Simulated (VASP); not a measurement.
Ti3Si: single point with PBE

The system is Ti3Si, a slab with vacuum.

```
Ti Si
1.0
     2.90754    0.00000    0.00000
     0.00000    2.90754    0.00000
     0.00000    0.00000   19.30598
Ti Si
3 1
Direct
  0.50000 0.50000 0.20719
  0.00000 0.00000 0.30576
  0.50000 0.50000 0.40433
  0.00000 0.00000 0.49909
```

```json
{"Program": "VASP 6.6.1", "Task": "single point", "Functional": "PBE", "Potentials or basis": "VASP PAW PBE potentials, release 64 (Ti_sv, Si)", "Cutoff": "400 eV", "k mesh": "9 × 9 × 1", "Occupations": "gaussian, width 0.1 eV", "Spin": "no spin polarisation"}
```

- Largest force: 0.564 eV/Å
- Band gap on the k mesh: zero (bands 20 and 21 overlap by 0.37 eV)

Forces in eV/Å, atoms in the order of the input:
```
Ti   0.000  0.000  0.031
Ti   0.000  0.000 -0.564
Ti   0.000  0.000  0.539
Si   0.000  0.000 -0.005
```

Levels at points of the mesh, in eV from the Fermi level:
| k point | band 17 | band 18 | band 19 | band 20 | band 21 | band 22 | band 23 | band 24 |
| --- | --- | --- | --- | --- | --- | --- | --- | --- |
| (0.00, 0.00, 0.00) | -1.67 | -0.72 | -0.26 | 0.10 | 0.69 | 0.97 | 0.97 | 1.72 |

Run time: 65 s on 1 thread of Intel Xeon 8481C (shared host), peak memory 0.23 GiB.
